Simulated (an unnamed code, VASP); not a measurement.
# BN: VASP beside the unnamed code

Contents of POSCAR:

```
BN
1.0
    0.0000000000      1.8048245570      1.8048245570
    1.8048245570      0.0000000000      1.8048245570
    1.8048245570      1.8048245570      0.0000000000
B N
1 1
Direct
    0.0000000000      0.0000000000      0.0000000000
    0.2500000000      0.2500000000      0.2500000000
```

File INCAR.step1:

```
SYSTEM = BN
PREC = Accurate ; ENCUT = 520
EDIFF = 1E-5 ; ISMEAR = 0
SIGMA = 0.01 ; LREAL = .FALSE.
LASPH = .TRUE. ; NELM = 60
ALGO = Normal ; ISIF = 2
LWAVE = .TRUE. ; LCHARG = .FALSE.
NBANDS = 11 ; GGA = PE
```

Contents of INCAR.step2:

```
SYSTEM = BN
PREC = Accurate ; ENCUT = 520
EDIFF = 1E-6 ; ISMEAR = 0
SIGMA = 0.01 ; LREAL = .FALSE.
LASPH = .TRUE. ; NELM = 60
ALGO = Normal ; ISIF = 2
LWAVE = .FALSE. ; LCHARG = .FALSE.
GGA = PE ; LHFCALC = .TRUE.
AEXX = 1.0 ; ALDAC = 0.0
AGGAC = 0.0 ; PRECFOCK = Normal
NBANDS = 11 ; ISTART = 1
```

The input KPOINTS:

```
Automatic mesh
0
G
  8 8 8
  0 0 0
```

Input for the unnamed code:

```yaml
crystal:
  lattice:
    - [0.0, 1.804824557, 1.804824557]
    - [1.804824557, 0.0, 1.804824557]
    - [1.804824557, 1.804824557, 0.0]
  atoms:
    - { symbol: B, position: [0.0, 0.0, 0.0] }
    - { symbol: "N", position: [0.25, 0.25, 0.25] }
kpoints:
  mp_grid: { grid: [8, 8, 8] }
  band_path:
    path:
      - [0.0, 0.0, 0.0]
      - [-0.5, -0.5, 0.0]
      - [-0.375, -0.375, 0.25]
      - [-0.375, 0.0, 0.375]
      - [0.0, 0.0, 0.5]
      - [-0.5, -0.25, 0.25]
      - [0.0, 0.5, 0.5]
    npoints: 1
hamiltonian:
  xc: hf
scf:
  occupations: { method: fixed }
  n_extra_bands: 4
output:
  forces: true
  stress: true
  eigenvalues: true
```

Alike in both runs: task single point; functional HF; k mesh 8 × 8 × 8; no spin polarisation.

|  | VASP | unnamed code |
| --- | --- | --- |
| version | VASP 6.6.1 | unnamed code |
| potentials or method | VASP PAW PBE potentials, release 64 (B, N) | plane waves, PAW |
| plane-wave cutoff (eV) | 520 | 420 |
| occupations | gaussian, width 0.01 eV | fixed |
| valence electrons in the cell | 8 | 8 |

```csv
,VASP,unnamed code,unnamed code less VASP
gap on the k mesh at the Fermi level (eV),13.75,13.73,-0.018
pressure (GPa),-3.4,-3.7,-0.38
```

VASP's potentials were made for PBE, not for HF. The unnamed code's warnings: stress exchange threshold loose, stress scf threshold loose.

Run times:

- unnamed code: 33 s of wall time on 2 threads of an Arm Neoverse N1, started by `dft run input.yaml --threads 2 --pin off --max-ram 2211MiB --backend cpu --events-out ev --progress --plain --runs-dir out`.

Each run was timed once on a host shared with other jobs, which can slow it. A time includes anything else that the run computed. The unnamed code was a development build. These times show the scale of the cost.
